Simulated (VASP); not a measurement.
# HfSi3O8 (Pmm2) in VASP: a series of runs, part 2 of 2

VASP 6.6.1. Earlier steps stand in the parts before.

## Step 3: Single point, r2SCAN

This run uses another cell than the first one, of 9.72 Å³/atom.

POSCAR reads:

```
HfSi3O8
1.0
    3.4443229890      0.0000000000      0.0000000000
    0.0000000000      5.8150114825      0.0000000000
    0.0000000000      0.0000000000      5.8222899161
Si O Hf
3 8 1
Direct
    0.5000000000      0.2477965674      0.5568808406
    0.0000000000      0.0000000000     -0.0726334677
    0.5000000000      0.7522034326      0.5568808406
    0.5000000000      0.0000000000      0.4166257981
    0.0000000000      0.2090830278      0.1138596807
    0.0000000000      0.2373407066      0.6558623394
    0.5000000000      0.0000000000      0.8381974401
    0.5000000000      0.5000000000      0.3959282450
    0.0000000000      0.7909169722      0.1138596807
    0.0000000000      0.7626592934      0.6558623394
    0.5000000000      0.5000000000      0.7991028998
    0.0000000000      0.5000000000     -0.0304266367
```

INCAR.step1 reads:

```
SYSTEM = HfSi3O8
ALGO = Normal
EDIFF = 1E-4
ENCUT = 520
GGA = PE
ISMEAR = -1
LASPH = .True.
LCHARG = .False.
LREAL = .False.
LWAVE = .True.
NBANDS = 47
NELM = 100
PREC = Accurate
SIGMA = 0.02
```

INCAR.step2 reads:

```
SYSTEM = HfSi3O8
ALGO = Normal
EDIFF = 1E-7
ENCUT = 520
ISIF = 2
ISMEAR = -1
ISTART = 1
LASPH = .True.
LCHARG = .False.
LMIXTAU = .True.
LREAL = .False.
LWAVE = .False.
METAGGA = R2SCAN
NBANDS = 47
NELM = 100
PREC = Accurate
SIGMA = 0.02
```

KPOINTS reads:

```
k-points
0
Gamma
  6 4 4
  0 0 0
```

Potentials or basis: VASP PAW PBE potentials, release 64 (Si, O, Hf_pv).

Command:

```bash
$ cat potpaw_PBE.64/Si/POTCAR potpaw_PBE.64/O/POTCAR potpaw_PBE.64/Hf_pv/POTCAR > POTCAR
$ cp INCAR.step1 INCAR
$ mpirun -np 1 vasp_std > vasp.out
$ cp INCAR.step2 INCAR
$ mpirun -np 1 vasp_std > vasp.out
```

OUTCAR:

```text
SYSTEM = HfSi3O8
   EDIFF = 1E-7
   ENCUT = 520
   ISIF = 2
   ISMEAR = -1
   ISTART = 1
   LASPH = .True.
   LREAL = .False.
   METAGGA = R2SCAN
   NELM = 100
   PREC = Accurate

 ion  position               nearest neighbor table
   1  0.500  0.248  0.557-   4 1.66   8 1.74   6 1.82   6 1.82  11 2.03   7 2.18   3 2.88   3 2.93
                             2 3.11   2 3.11  12 3.30  12 3.30
   2  0.000  0.000  0.927-   5 1.63   9 1.63   7 1.80   7 1.80  10 2.10   6 2.10  12 2.92  12 2.92
                             1 3.11   1 3.11   3 3.11   3 3.11
   3  0.500  0.752  0.557-   4 1.66   8 1.74  10 1.82  10 1.82  11 2.03   7 2.18   1 2.88   1 2.93
                             2 3.11   2 3.11  12 3.30  12 3.30
   4  0.500  0.000  0.417-   1 1.66   3 1.66
   5  0.000  0.209  0.114-   2 1.63  12 1.89
   6  0.000  0.237  0.656-   1 1.82   1 1.82   2 2.10  12 2.38
   7  0.500  0.000  0.838-   2 1.80   2 1.80   3 2.18   1 2.18
   8  0.500  0.500  0.396-   1 1.74   3 1.74
   9  0.000  0.791  0.114-   2 1.63  12 1.89
  10  0.000  0.763  0.656-   3 1.82   3 1.82   2 2.10  12 2.38
  11  0.500  0.500  0.799-  12 1.99  12 1.99   1 2.03   3 2.03
  12  0.000  0.500  0.970-   5 1.89   9 1.89  11 1.99  11 1.99   6 2.38  10 2.38   2 2.92   2 2.92
                             3 3.30   1 3.30   3 3.30   1 3.30

  LATTYP: Found a simple orthorhombic cell.
 ALAT       =     3.4443229890
 B/A-ratio  =     1.6882886713
 C/A-ratio  =     1.6904018394

  Lattice vectors:

 A1 = (   3.4443229890,   0.0000000000,   0.0000000000)
 A2 = (   0.0000000000,   5.8150114825,   0.0000000000)
 A3 = (   0.0000000000,   0.0000000000,   5.8222899161)

Analysis of symmetry for initial positions (statically):
=====================================================================
 Subroutine PRICEL returns:
 Original cell was already a primitive cell.

 Routine SETGRP: Setting up the symmetry group for a
 simple orthorhombic supercell.

 Subroutine GETGRP returns: Found  4 space group operations
 (whereof  4 operations were pure point group operations)
 out of a pool of  8 trial point group operations.
[... 160 lines left out ...]
   METAGGA = R2SCAN    functional components
   LHFCALC =     F    Hartree Fock is set to
   AEXX    =    0.0000 exact exchange contribution
   IVDW    =     0    specifies the selected vdW correction
   LEPSILON=     F    determine dielectric tensor
   LRPA    =     F    only Hartree local field effects (RPA)
 non-spin polarized calculation
  energy-cutoff  :      520.00
  volume of cell :      116.61
 maximum number of plane-waves:      3164
 NGX is ok and might be reduce to    28
   NGX = 13   NGY = 21   NGZ = 21

 number of electron      69.9999961 magnetization

 Free energy of the ion-electron system (eV)
  ---------------------------------------------------
  ext. energy  EPLUGINS =         0.00000000
  ---------------------------------------------------
  free energy    TOTEN  =      -152.50833202 eV

  energy without entropy =     -152.50833202  energy(sigma->0) =     -152.50833202

 E-fermi :   4.8905     XC(G=0): -11.9319

 val. band max:        4.3807184471   @ k =   0.3333   0.0000   0.5000
 cond. band min:       9.0203475757   @ k =   0.0000   0.0000   0.0000
 fundamental gap:      4.6396291286
 Fermi energy:         4.8904819029

 k-point     1 :       0.0000    0.0000    0.0000
  band No.  band energies     occupation
      1     -25.7416      2.00000
      2     -25.6708      2.00000
      3     -25.4862      2.00000
      4     -17.3314      2.00000
      5     -15.4841      2.00000
      6     -15.2010      2.00000
[... 1189 lines left out ...]
     46      15.1848      0.00000
     47      15.9609      0.00000

 [... further k-points ...]
[... 5 lines left out ...]
  --------------------------------------------------------------------------------------
  -------------------------------------------------------------------------------------
  Total       -0.3565536     -0.1174526     -0.5498611      0.0000000      0.0000000      0.0000000
  in kB       -4.8987705     -1.6137081     -7.5546662      0.0000000      0.0000000      0.0000000
  external PRESSURE =      -4.6890483 kB  Pullay stress =       0.0000000 kB

 VOLUME and BASIS-vectors are now :
 -----------------------------------------------------------------------------
  energy-cutoff  :      520.00
  volume of cell :      116.61
      direct lattice vectors                 reciprocal lattice vectors
     3.444322989  0.000000000  0.000000000     0.290332818  0.000000000  0.000000000
     0.000000000  5.815011483  0.000000000     0.000000000  0.171968706  0.000000000
     0.000000000  0.000000000  5.822289916     0.000000000  0.000000000  0.171753728

 POSITION                                       TOTAL-FORCE (eV/Angst)
 -----------------------------------------------------------------------------------
      1.72216      1.44094      3.24232        -0.000000      0.034718     -0.021413
      0.00000      0.00000      5.39940         0.000000      0.000000     -0.051751
      1.72216      4.37407      3.24232         0.000000     -0.034718     -0.021413
      1.72216      0.00000      2.42572         0.000000      0.000000     -0.024926
      0.00000      1.21582      0.66292         0.000000      0.220497     -0.029532
      0.00000      1.38014      3.81862         0.000000      0.035252      0.078107
      1.72216      0.00000      4.88023         0.000000      0.000000     -0.023647
      1.72216      2.90751      2.30521         0.000000      0.000000     -0.026361
      0.00000      4.59919      0.66292         0.000000     -0.220497     -0.029532
      0.00000      4.43487      3.81862        -0.000000     -0.035252      0.078107
      1.72216      2.90751      4.65261         0.000000      0.000000      0.147968
      0.00000      2.90751      5.64514         0.000000      0.000000     -0.075609
 -----------------------------------------------------------------------------------
    total drift:                                0.000000      0.000000     -0.002578

  FREE ENERGIE OF THE ION-ELECTRON SYSTEM (eV)
  ---------------------------------------------------
  free  energy   TOTEN  =      -152.5083320156 eV

  energy  without entropy=     -152.5083320156  energy(sigma->0) =     -152.50833202
```

OSZICAR.step1:

```text
N       E                     dE             d eps       ncg     rms          rms(c)
DAV:   1     0.392002158544E+03    0.39200E+03   -0.38906E+04  3384   0.144E+03
DAV:   2    -0.853311493111E+02   -0.47733E+03   -0.46334E+03  4057   0.342E+02
DAV:   3    -0.109025862720E+03   -0.23695E+02   -0.23570E+02  4224   0.750E+01
DAV:   4    -0.109274785182E+03   -0.24892E+00   -0.24855E+00  4184   0.851E+00
DAV:   5    -0.109278347005E+03   -0.35618E-02   -0.35612E-02  4136   0.945E-01    0.726E+01
DAV:   6    -0.960058740682E+02    0.13272E+02   -0.51072E+01  3891   0.356E+01    0.520E+01
DAV:   7    -0.960367613145E+02   -0.30887E-01   -0.25062E+00  4168   0.814E+00    0.270E+01
DAV:   8    -0.960539393335E+02   -0.17178E-01   -0.33764E-01  3999   0.343E+00    0.377E+00
DAV:   9    -0.960379222810E+02    0.16017E-01   -0.96177E-02  3881   0.208E+00    0.195E+00
DAV:  10    -0.960385149365E+02   -0.59266E-03   -0.14640E-02  3990   0.648E-01    0.776E-01
DAV:  11    -0.960381377076E+02    0.37723E-03   -0.35299E-03  3898   0.424E-01    0.298E-01
DAV:  12    -0.960382499176E+02   -0.11221E-03   -0.56118E-04  3889   0.131E-01    0.632E-02
DAV:  13    -0.960382606524E+02   -0.10735E-04   -0.10869E-04  2336   0.622E-02
   1 F= -.96038261E+02 E0= -.96038261E+02  d E =-.879348E-12
```

It took 8.7 min on 1 thread of AMD EPYC 9R45 (Zen 5), shared host; peak memory 0.33 GiB.

Results:

| Property | Result |
| --- | --- |
| Free energy | -152.5083 eV |
| Pressure | -0.5 GPa |
| Largest force | 0.222 eV/Å |
| Band gap on the k mesh | 4.64 eV (least direct gap 4.92 eV) |

Forces on the atoms (eV/Å):
```
Si   0.000  0.035 -0.021
Si   0.000  0.000 -0.052
Si   0.000 -0.035 -0.021
O    0.000  0.000 -0.025
O    0.000  0.220 -0.030
O    0.000  0.035  0.078
O    0.000  0.000 -0.024
O    0.000  0.000 -0.026
O    0.000 -0.220 -0.030
O    0.000 -0.035  0.078
O    0.000  0.000  0.148
Hf   0.000  0.000 -0.076
```

Caveat: the PAW data sets were made with another functional, which shifts forces and pressure a little; spin-orbit coupling is left out, which moves the levels of the heavy elements. A k mesh can miss the band edges.

## Step 4: Single point, PBE

This run uses another cell than the first one, of 11.05 Å³/atom.

INCAR reads:

```
PREC = Accurate ; ENCUT = 520
EDIFF = 1E-6 ; ISMEAR = -1
SIGMA = 0.02 ; LREAL = False
LASPH = True ; NELM = 60
ALGO = Normal ; ISIF = 2
LWAVE = False ; LCHARG = True
GGA = PE ; LELF = True
LVHAR = True ; NBANDS = 47
```

KPOINTS reads:

```
regular mesh
0
Gamma
  8 4 6
```

POSCAR reads:

```
HfSi3O8
1.0
    3.5380869077      0.0000000000      0.0000000000
    0.0000000000      5.7656194115      0.0000000000
    0.0000000000      0.0000000000      6.5026993037
Si O Hf
3 8 1
Direct
    0.5000000000      0.2470207130      0.5776767221
    0.0000000000      0.0000000000     -0.0929497635
    0.5000000000      0.7529792870      0.5776767221
    0.5000000000      0.0000000000      0.4407675917
    0.0000000000      0.2101289788      0.0806359959
    0.0000000000      0.2340570012      0.6671979119
    0.5000000000      0.0000000000      0.8245082850
    0.5000000000      0.5000000000      0.4366537939
    0.0000000000      0.7898710212      0.0806359959
    0.0000000000      0.7659429988      0.6671979119
    0.5000000000      0.5000000000      0.7987054450
    0.0000000000      0.5000000000     -0.0587066118
```

Command:

```bash
$ cat potpaw_PBE.64/Si/POTCAR potpaw_PBE.64/O/POTCAR potpaw_PBE.64/Hf_pv/POTCAR > POTCAR
$ mpirun -np 1 vasp_std > vasp.out
```

It took 3.5 min on 1 thread of AMD EPYC 9R45 (Zen 5), shared host; peak memory 0.4 GiB.

Results (log left out):

```yaml
Free_energy: -96.2100 eV
Pressure: -0.4 GPa
Largest_force: 0.177 eV/Å
Band_gap_on_the_k_mesh: 4.01 eV (least direct gap 4.01 eV)
```

Forces on the atoms (eV/Å):
```
Si   0.000  0.021 -0.016
Si   0.000  0.000 -0.036
Si   0.000 -0.021 -0.016
O    0.000  0.000 -0.022
O    0.000  0.174 -0.029
O    0.000  0.040  0.070
O    0.000  0.000 -0.006
O    0.000  0.000 -0.013
O    0.000 -0.174 -0.029
O    0.000 -0.040  0.070
O    0.000  0.000  0.136
Hf   0.000  0.000 -0.108
```

Stress tensor (GPa, compression positive):
```
-0.45  0.00  0.00
 0.00 -0.20  0.00
 0.00  0.00 -0.52
```

Levels at points of the mesh, in eV from the valence-band top:
```csv
k point,band 31,band 32,band 33,band 34,band 35,band 36,band 37,band 38,band 39,band 40
"(0.00, 0.00, 0.00)",-0.69,-0.53,-0.51,-0.44,-0.01,4.01,4.91,5.75,6.35,6.63
"(0.50, 0.00, 0.00)",-0.76,-0.74,-0.58,-0.35,0.00,4.84,5.92,6.48,6.76,7.57
"(0.00, 0.50, 0.00)",-0.98,-0.70,-0.65,-0.46,-0.28,5.56,6.01,6.04,6.17,6.43
"(0.50, 0.50, 0.00)",-0.94,-0.76,-0.71,-0.64,-0.41,5.06,6.13,6.29,8.01,8.74
"(0.00, 0.00, 0.50)",-0.87,-0.85,-0.47,-0.43,-0.03,4.49,5.21,5.93,6.38,6.47
"(0.50, 0.00, 0.50)",-0.81,-0.73,-0.30,-0.10,-0.01,5.09,5.87,6.41,6.69,8.06
"(0.00, 0.50, 0.50)",-1.02,-0.77,-0.75,-0.59,-0.43,5.49,6.13,6.15,6.40,6.51
"(0.50, 0.50, 0.50)",-0.90,-0.50,-0.41,-0.31,-0.26,5.25,6.18,6.23,8.25,8.68
```

Caveat: spin-orbit coupling is left out, which moves the levels of the heavy elements. A k mesh can miss the band edges.

## Step 5: Overview

| level | cell | k mesh | gap on the mesh (eV) | pressure (GPa) | largest force (eV/Å) |
| --- | --- | --- | --- | --- | --- |
| PBEsol | a = 3.508, b = 5.763, c = 5.823 Å, 12 atoms, atomic positions A | 6 × 4 × 4 | 3.81 | -0.1 | 0.19 |
| r2SCAN | a = 3.444, b = 5.815, c = 5.822 Å, 12 atoms, atomic positions B | 6 × 4 × 4 | 4.64 | -0.5 | 0.22 |
| PBE | a = 3.538, b = 5.766, c = 6.503 Å, 12 atoms, atomic positions C | 8 × 4 × 6 | 4.01 | -0.4 | 0.18 |

Alike in all rows: task single point; potentials or basis VASP PAW PBE potentials, release 64 (Si, O, Hf_pv); no spin polarisation; cutoff (eV) 520; smearing fermi-dirac 0.02 eV.

Caveats: spin-orbit coupling is left out, which moves the levels of the heavy elements; the PAW data sets were made with another functional, which shifts forces and pressure a little (at least some runs).

Total energies depend on the potentials used, so only differences within one code and one set of settings carry meaning.
